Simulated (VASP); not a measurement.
The system is HPbNO4.

```
H Pb N O
1.0
     6.85877    0.00000    0.00000
     0.00000    4.22865    0.00000
    -3.39101    0.00000    7.27459
H Pb N O
2 2 2 8
Direct
  0.22549 0.75000 0.50730
  0.77451 0.25000 0.49270
  0.30229 0.25000 0.28494
  0.69771 0.75000 0.71506
  0.21484 0.75000 0.83567
  0.78516 0.25000 0.16433
  0.33078 0.75000 0.45338
  0.40909 0.75000 0.86901
  0.15508 0.75000 0.96537
  0.07083 0.75000 0.66955
  0.66922 0.25000 0.54661
  0.59091 0.25000 0.13099
  0.84492 0.25000 0.03463
  0.92917 0.25000 0.33045
```

Base run:

| Quantity | Value |
| --- | --- |
| Program | VASP 6.6.1 |
| Functional | PBE |
| Potentials or basis | VASP PAW PBE potentials, release 64 (H, Pb_d, N, O) |
| Cutoff | 520 eV |
| k mesh | 5 × 6 × 4 |
| Occupations | fermi-dirac, width 0.05 eV |
| Spin | no spin polarisation |

Its results: band gap on the k mesh 3.06 eV (least direct gap 3.27 eV); pressure 0.6 GPa; largest force 0.464 eV/Å.

Q: The run is repeated on the same cell with these changes: functional from PBE to LDA; potentials or basis from VASP PAW PBE potentials, release 64 (H, Pb_d, N, O) to VASP PAW LDA potentials, release 64 (H, Pb_d, N, O). What comes out?

A: Band gap on the k mesh 2.95 eV (least direct gap 3.15 eV); pressure -4.7 GPa; largest force 0.617 eV/Å.

Caveats: the standard files for N, O and F lose accuracy on very short bonds; spin-orbit coupling is left out, which moves the levels of the heavy elements; the cell stands under tension (at least some runs).

A k mesh can miss the band edges.

Wall times with 14 atoms in the input: LDA single point, 12 min on one MPI rank of Intel Xeon (Emerald Rapids); PBE single point, 16 min on one MPI rank of Intel Xeon 8481C. Launch command: `mpirun -np 1 vasp_std > vasp.out`. This isn't a like-for-like benchmark. The hosts were shared, so the times are rough.
